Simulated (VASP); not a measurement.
# MgO: elastic constants with PBEsol

MgO:

```
CELL_PARAMETERS angstrom
0.00000 2.05120 2.05120
2.05120 0.00000 2.05120
2.05120 2.05120 0.00000
ATOMIC_POSITIONS crystal
Mg 0.00000 0.00000 0.00000
O 0.50000 0.50000 0.50000
```

```json
{"Program": "VASP 6.6.1", "Task": "elastic constants", "Functional": "PBEsol", "Potentials or basis": "VASP PAW PBE potentials, release 64 (Mg, O)", "Cutoff": "600 eV", "k mesh": "10 × 10 × 10", "Occupations": "gaussian, width 0.01 eV", "Spin": "no spin polarisation", "Dipole correction": "no", "Ions in elastic constants": "relaxed", "Further INCAR settings": "ALGO = Normal; EDIFF = 1e-08; IBRION = 6; POTIM = 0.015; NSW = 1; ISIF = 3"}
```

```yaml
Elastic_constants_C11_C12_C44: 429, 113, 159 GPa
Voigt_bulk_modulus: 219 GPa
Highest_phonon_frequency_at_Γ_LO-TO_splitting_left_out: 467 cm⁻¹
```

Phonon frequencies in cm⁻¹ (negative: imaginary):
```tsv
q point	frequencies
(0.000, 0.000, 0.000)	0 0 0 467 467 467
```

Elastic tensor in Voigt notation (GPa, in the Cartesian axes of the cell as first typed):
```
429 113 113   0   0   0
113 429 113   0   0   0
113 113 429   0   0   0
  0   0   0 159   0   0
  0   0   0   0 159   0
  0   0   0   0   0 159
```

Clamped-ion elastic tensor (GPa):
```
429 113 113   0   0   0
113 429 113   0   0   0
113 113 429   0   0   0
  0   0   0 159   0   0
  0   0   0   0 159   0
  0   0   0   0   0 159
```

It took 4.4 min on 1 thread of AMD EPYC 9R45 (Zen 5), with other jobs on the host, peak memory 0.21 GiB.

Note on the elastic constants: the cell is under a pressure of 14.4 GPa, the mean of the first three numbers on OUTCAR's first "in kB" line. By the convention of its IBRION = 6 tables, VASP leaves the pressure out of the nine constants of the upper-left block (C11, C12, …, C33). The slopes of stress against strain, which give the moduli and decide stability, include it. So 14.4 GPa was added to those nine, and the others, such as C44, are unchanged. That makes C11 429 GPa in place of 415, and the Voigt bulk modulus 219 GPa in place of 204.

Caveat: the cell is under stress, which shifts elastic constants; the PAW data sets were made with another functional, which shifts forces and pressure a little.
